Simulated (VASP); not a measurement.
# Fe (Im-3m) in VASP: single point with LDA

Aim: the single point of Fe with LDA.

All numbers are computed with VASP 6.6.1; they aren't measurements. Logs are shortened: lines on timing, memory, paths and dates and some standing lists are left out, and cuts for length are marked.

### 1 The cell of the first run

The structure is cubic, space group Im-3m (No. 229). The conventional cell has a = 2.750 Å, b = 2.750 Å, c = 2.750 Å, α = 90.00°, β = 90.00°, γ = 90.00°. Fe (site symmetry m-3m) has 14 Fe at 2.38 to 2.75 Å within 3.1 Å.

### 2 Single point, LDA, collinear spin, ferromagnetic start

POSCAR

```
Fe
1.0
   -1.3748523950      1.3748523950      1.3748523950
    1.3748523950     -1.3748523950      1.3748523950
    1.3748523950      1.3748523950     -1.3748523950
Fe
1
Direct
    0.0000000000      0.0000000000      0.0000000000
```

INCAR.step1

```
PREC = Accurate
ENCUT = 510
EDIFF = 1E-6
ISMEAR = 0
SIGMA = 0.05
LREAL = F
LASPH = T
NELM = 200
ALGO = Normal
ISIF = 2
LWAVE = F
LCHARG = T
ISPIN = 2
MAGMOM = 2.18
LMAXMIX = 4
NBANDS = 18
GGA_COMPAT = F
NEDOS = 2001
LORBIT = 11
```

KPOINTS.step1

```
Automatic mesh
0
Gamma
  22 22 22
```

INCAR.step2

```
PREC = Accurate
ENCUT = 510
EDIFF = 1E-6
ISMEAR = -5
SIGMA = 0.05
LREAL = F
LASPH = T
NELM = 200
ALGO = Normal
ISIF = 2
LWAVE = F
LCHARG = F
ISPIN = 2
MAGMOM = 2.18
LORBIT = 11
LMAXMIX = 4
NEDOS = 1001
ICHARG = 11
GGA_COMPAT = F
```

KPOINTS.step2

```
Automatic mesh
0
Gamma
  33 33 33
```

Potentials or basis: VASP PAW LDA potentials, release 64 (Fe_sv).

Launch:

```
cat potpaw_LDA.64/Fe_sv/POTCAR > POTCAR
cp INCAR.step1 INCAR
cp KPOINTS.step1 KPOINTS
mpirun -np 1 vasp_std > vasp.out
cp INCAR.step2 INCAR
cp KPOINTS.step2 KPOINTS
mpirun -np 1 vasp_std > vasp.out
```

OUTCAR:

```text
PREC = Accurate
   ENCUT = 510
   EDIFF = 1E-6
   ISMEAR = -5
   LREAL = F
   LASPH = T
   NELM = 200
   ISIF = 2
   ISPIN = 2
   LORBIT = 11
   ICHARG = 11

 ion  position               nearest neighbor table
   1  0.000  0.000  0.000-

  LATTYP: Found a body centered cubic cell.
 ALAT       =     2.7497047900

  Lattice vectors:

 A1 = (  -1.3748523950,   1.3748523950,   1.3748523950)
 A2 = (   1.3748523950,  -1.3748523950,   1.3748523950)
 A3 = (   1.3748523950,   1.3748523950,  -1.3748523950)

Analysis of symmetry for initial positions (statically):
=====================================================================
 Subroutine PRICEL returns:
 Original cell was already a primitive cell.

 Routine SETGRP: Setting up the symmetry group for a
 body centered cubic supercell.

 Subroutine GETGRP returns: Found 48 space group operations
 (whereof 48 operations were pure point group operations)
 out of a pool of 48 trial point group operations.

The static configuration has the point symmetry O_h .

Analysis of symmetry for dynamics (positions and initial velocities):
=====================================================================
 Subroutine PRICEL returns:
 Original cell was already a primitive cell.

 Routine SETGRP: Setting up the symmetry group for a
 body centered cubic supercell.

 Subroutine GETGRP returns: Found 48 space group operations
 (whereof 48 operations were pure point group operations)
 out of a pool of 48 trial point group operations.

The dynamic configuration has the point symmetry O_h .

Analysis of structural, dynamic, and magnetic symmetry:
=====================================================================
 Subroutine PRICEL returns:
 Original cell was already a primitive cell.

 Routine SETGRP: Setting up the symmetry group for a
 body centered cubic supercell.

 Subroutine GETGRP returns: Found 48 space group operations
 (whereof 48 operations were pure point group operations)
 out of a pool of 48 trial point group operations.

The overall configuration has the point symmetry O_h .

 Subroutine INISYM returns: Found 48 space group operations
 (whereof 48 operations are pure point group operations),
 and found     1 'primitive' translations

----------------------------------------------------------------------------------------

                                     Primitive cell

  volume of cell :      10.3951

  direct lattice vectors                    reciprocal lattice vectors
    -1.374852395  1.374852395  1.374852395     0.000000000  0.363675404  0.363675404
     1.374852395 -1.374852395  1.374852395     0.363675404  0.000000000  0.363675404
     1.374852395  1.374852395 -1.374852395     0.363675404  0.363675404  0.000000000

  length of vectors
     2.381314201  2.381314201  2.381314201     0.514314688  0.514314688  0.514314688

  position of ions in fractional coordinates (direct lattice)
     0.000000000  0.000000000  0.000000000

  ion indices of the primitive-cell ions
   primitive index   ion index
                 1           1

----------------------------------------------------------------------------------------

 KPOINTS: Automatic mesh

Automatic generation of k-mesh.
 Grid dimensions read from file:
 generate k-points for:   33   33   33

 Generating k-lattice:

  Cartesian coordinates                     Fractional coordinates (reciprocal lattice)
     0.000000000  0.011020467  0.011020467     0.030303030  0.000000000  0.000000000
     0.011020467  0.000000000  0.011020467     0.000000000  0.030303030  0.000000000
     0.011020467  0.011020467  0.000000000     0.000000000  0.000000000  0.030303030

  Length of vectors
     0.015585294  0.015585294  0.015585294

  Shift w.r.t. Gamma in fractional coordinates (k-lattice)
     0.000000000  0.000000000  0.000000000

 TETIRR: Found  43590 inequivalent tetrahedra from   215622

 Subroutine IBZKPT returns following result:
 ===========================================

 Found    969 irreducible k-points:

 Following reciprocal coordinates:
            Coordinates               Weight
  0.000000  0.000000  0.000000      1.000000
  0.030303  0.000000  0.000000     12.000000
  0.060606  0.000000  0.000000     12.000000
  0.090909  0.000000  0.000000     12.000000
  0.121212  0.000000  0.000000     12.000000
  0.151515  0.000000  0.000000     12.000000
[... 16 lines left out ...]
  0.181818  0.030303  0.000000     48.000000
  0.212121  0.030303  0.000000     48.000000
 [... further k-points ...]
   k-points           NKPTS =    969   k-points in BZ     NKDIM =    969   number of bands    NBANDS=     13
   number of dos      NEDOS =   1001   number of ions     NIONS =      1
   total plane-waves  NPLWV =   5832
   dimension x,y,z NGX =    18 NGY =   18 NGZ =   18
   dimension x,y,z NGXF=    36 NGYF=   36 NGZF=   36
   ions per type =               1
   NGX,Y,Z   is equivalent  to a cutoff of  12.57, 12.57, 12.57 a.u.
   NGXF,Y,Z  is equivalent  to a cutoff of  25.13, 25.13, 25.13 a.u.
 SYSTEM =  unknown system
   PREC   = accura    normal or accurate (medium, high low for compatibility)
   ISTART =      0    job   : 0-new  1-cont  2-samecut
   ICHARG =     11    charge: 1-file 2-atom 10-const
   ISPIN  =      2    spin polarized calculation?
   LNONCOLLINEAR =      F non collinear calculations
   LSORBIT =      F    spin-orbit coupling
   LASPH  =      T    aspherical Exc in radial PAW
   ENCUT  =  510.0 eV  37.48 Ry    6.12 a.u.   4.38  4.38  4.38*2*pi/ulx,y,z
   NELM   =    200;   NELMIN=  2; NELMDL=  0     # of ELM steps
   EDIFF  = 0.1E-05   stopping-criterion for ELM
   LREAL  =      F    real-space projection
   EDIFFG = 0.1E-04   stopping-criterion for IOM
   NSW    =      0    number of steps for IOM
   IBRION =     -1    ionic relax: 0-MD 1-quasi-New 2-CG
   NFREE  =      0    steps in history (QN), initial steepest desc. (CG)
   ISIF   =      2    stress and relaxation
   ISYM   =      2    0-nonsym 1-usesym 2-fastsym
   POTIM  = 0.5000    time-step for ionic-motion
   TEBEG  =    0.0;   TEEND  =   0.0 temperature during run
   PSTRESS=    0.0 pullay stress
   NELECT =      16.0000    total number of electrons
   NUPDOWN=      -1.0000    fix difference up-down
   EMIN   =  10.00;   EMAX   =-10.00  energy-range for DOS
   EFERMI =   0.00;   METHOD = LEGACY
   ISMEAR =    -5;   SIGMA  =   0.05  broadening in eV -4-tet -1-fermi 0-gaus
   EFERMI_NEDOS =   21; number of points for ismear=-14 and -15
   IALGO  =     38    algorithm
   IMIX   =      4    mixing-type and parameters
     AMIX     =   0.40;   BMIX     =  1.00
     AMIX_MAG =   1.60;   BMIX_MAG =  1.00
  volume/ion in A,a.u.               =      10.40        70.15
  Fermi-wavevector in a.u.,A,eV,Ry     =   1.890190  3.571941 48.611134  3.572818
  Thomas-Fermi vector in A             =   2.931613
   LORBIT       =     11    0 simple, 1 ext, 2 COOP (PROOUT), +10 PAW based schemes
   GGA     = CA    functional components
   LHFCALC =     F    Hartree Fock is set to
   AEXX    =    0.0000 exact exchange contribution
   IVDW    =     0    specifies the selected vdW correction
   LEPSILON=     F    determine dielectric tensor
   LRPA    =     F    only Hartree local field effects (RPA)
 spin polarized calculation
 Fermi weights with tetrahedron method with Bloechl corrections
  energy-cutoff  :      510.00
  volume of cell :       10.40
 maximum number of plane-waves:       281
 NGX is ok and might be reduce to    18

 number of electron      15.9999986 magnetization       1.9336993

 Free energy of the ion-electron system (eV)
  ---------------------------------------------------
  ext. energy  EPLUGINS =         0.00000000
  ---------------------------------------------------
  free energy    TOTEN  =        -9.30402335 eV

  energy without entropy =       -9.30402335  energy(sigma->0) =       -9.30402335

 E-fermi :  13.3234     XC(G=0): -14.6880

 val. band max:       13.3363860569   @ k =  -0.3030   0.3030   0.3030
 cond. band min:      13.2777110843   @ k =  -0.4242  -0.4242   0.2727
 fundamental gap:     -0.0586749725
 Fermi energy:        13.3234100520

 spin component 1

 k-point     1 :       0.0000    0.0000    0.0000
  band No.  band energies     occupation
      1     -73.8418      1.00000
      2     -40.0506      1.00000
      3     -40.0506      1.00000
      4     -40.0506      1.00000
      5       4.1769      1.00000
      6      10.8196      1.00000
      7      10.8196      1.00000
      8      10.8196      1.00000
      9      12.3766      1.00000
     10      12.3766      1.00000
     11      38.3746      0.00000
     12      38.3746      0.00000
     13      38.3746      0.00000
[... 353 lines left out ...]
 k-point    24 :       0.2121    0.0303    0.0000
  band No.  band energies     occupation
      1     -73.7890      1.00000
      2     -40.3058      1.00000
      3     -40.1339      1.00000
      4     -40.0549      1.00000
      5       6.2492      1.00000
      6      10.2464      1.00000
      7      10.6215      1.00000
      8      12.0518      1.00000
      9      12.1183      1.00000
     10      12.4561      1.00000
     11      30.9895      0.00000
     12      35.2369      0.00000
     13      38.1537      0.00000

 [... further k-points ...]

 spin component 2

 k-point     1 :       0.0000    0.0000    0.0000
  band No.  band energies     occupation
      1     -71.7104      1.00000
      2     -37.9677      1.00000
      3     -37.9677      1.00000
      4     -37.9677      1.00000
      5       4.5365      1.00000
      6      12.3921      1.00000
      7      12.3921      1.00000
      8      12.3921      1.00000
      9      14.4772      0.00000
     10      14.4772      0.00000
     11      38.5353      0.00000
     12      38.5353      0.00000
     13      38.5353      0.00000
[... 353 lines left out ...]
 k-point    24 :       0.2121    0.0303    0.0000
  band No.  band energies     occupation
      1     -71.6539      1.00000
      2     -38.2441      1.00000
      3     -38.0568      1.00000
      4     -37.9724      1.00000
      5       6.6610      1.00000
      6      11.7445      1.00000
      7      12.0950      1.00000
      8      13.7093     -0.00238
      9      14.1078      0.00000
     10      14.5671      0.00000
     11      31.7004      0.00000
     12      35.6154      0.00000
     13      38.6488      0.00000

 [... further k-points ...]
[... 5 lines left out ...]
  --------------------------------------------------------------------------------------
  -------------------------------------------------------------------------------------
  Total       -0.1009361     -0.1009361     -0.1009361     -0.0000000      0.0000000      0.0000000
  in kB      -15.5571026    -15.5571026    -15.5571026     -0.0000000      0.0000000      0.0000000
  external PRESSURE =     -15.5571026 kB  Pullay stress =       0.0000000 kB

 VOLUME and BASIS-vectors are now :
 -----------------------------------------------------------------------------
  energy-cutoff  :      510.00
  volume of cell :       10.40
      direct lattice vectors                 reciprocal lattice vectors
    -1.374852395  1.374852395  1.374852395     0.000000000  0.363675404  0.363675404
     1.374852395 -1.374852395  1.374852395     0.363675404  0.000000000  0.363675404
     1.374852395  1.374852395 -1.374852395     0.363675404  0.363675404  0.000000000

 POSITION                                       TOTAL-FORCE (eV/Angst)
 -----------------------------------------------------------------------------------
      0.00000      0.00000      0.00000         0.000000     -0.000000      0.000000
 -----------------------------------------------------------------------------------
    total drift:                               -0.000000      0.000000     -0.000000

  FREE ENERGIE OF THE ION-ELECTRON SYSTEM (eV)
  ---------------------------------------------------
  free  energy   TOTEN  =        -9.3040233497 eV

  energy  without entropy=       -9.3040233497  energy(sigma->0) =       -9.30402335

 total charge

# of ion       s       p       d       tot
------------------------------------------
    1        2.203   6.045   5.548  13.796

 magnetization (x)

# of ion       s       p       d       tot
------------------------------------------
    1       -0.001  -0.004   1.918   1.913
```

It took 3.7 min on 1 thread of Intel Xeon Platinum 8488C (Sapphire Rapids), shared host; peak memory 0.48 GiB.

What came out:

| Quantity | Value |
| --- | --- |
| Net moment | 1.93 μB per cell |
| Site moments | Fe +1.91 μB |
| Valence electrons inside the program's atomic spheres | Fe 13.80 |

Levels at points of the mesh, in eV from the Fermi level:
Spin up:
```tsv
k point	band 6	band 7	band 8	band 9	band 10	band 11	band 12	band 13
(0.00, 0.00, 0.00)	-2.50	-2.50	-2.50	-0.95	-0.95	25.05	25.05	25.05
```
Spin down:
| k point | band 5 | band 6 | band 7 | band 8 | band 9 | band 10 |
| --- | --- | --- | --- | --- | --- | --- |
| (0.00, 0.00, 0.00) | -8.79 | -0.93 | -0.93 | -0.93 | 1.15 | 1.15 |
